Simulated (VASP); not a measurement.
Crystal: InP.

```xyz
2
Lattice="0.0000 2.9305 2.9305 2.9305 0.0000 2.9305 2.9305 2.9305 0.0000" Properties=species:S:1:pos:R:3 pbc="T T T"
In    0.0000    0.0000    0.0000
P     4.3957    4.3957    4.3957
```

* Program: VASP 6.6.1
* Task: relaxation of cell and atoms
* Functional: r2SCAN
* Potentials or basis: VASP PAW PBE potentials, release 64 (In_d, P)
* Cutoff: 600 eV
* k mesh: 8 × 8 × 8
* Occupations: fermi-dirac, width 0.05 eV
* Spin: no spin polarisation

At the start: pressure 1.6 GPa; volume 25.17 Å³/atom.

Question: Where does the relaxation end?

Answer: Over 3 steps the energy falls by 2.8 meV/atom and the volume is 25.73 Å³/atom (+2.2 %); space group F-43m (No. 216, to 0.1 Å) before and after.

The path:
| step | energy change (eV) | largest force (eV/Å) | pressure (GPa) | volume (Å³) |
| --- | --- | --- | --- | --- |
| 1 | 0.0000 | 0.0000 | 1.60 | 50.33 |
| 2 | -0.0033 | 0.0000 | -0.90 | 52.19 |
| 3 | -0.0055 | 0.0000 | 0.01 | 51.46 |

Final structure:
```
CELL_PARAMETERS angstrom
0.00000 2.95217 2.95217
2.95217 0.00000 2.95217
2.95217 2.95217 0.00000
ATOMIC_POSITIONS crystal
In 0.00000 0.00000 0.00000
P 0.75000 0.75000 0.75000
```

Caveat: the PAW data sets were made with another functional, which shifts forces and pressure a little.

Time and hardware: the r2SCAN cell relaxation behind this (2 atoms in its input) took 2.4 min (wall time) on one MPI rank of Intel Xeon 6975P-C (Granite Rapids). Command: `mpirun -np 1 vasp_std > vasp.out`. The host was shared with other jobs.
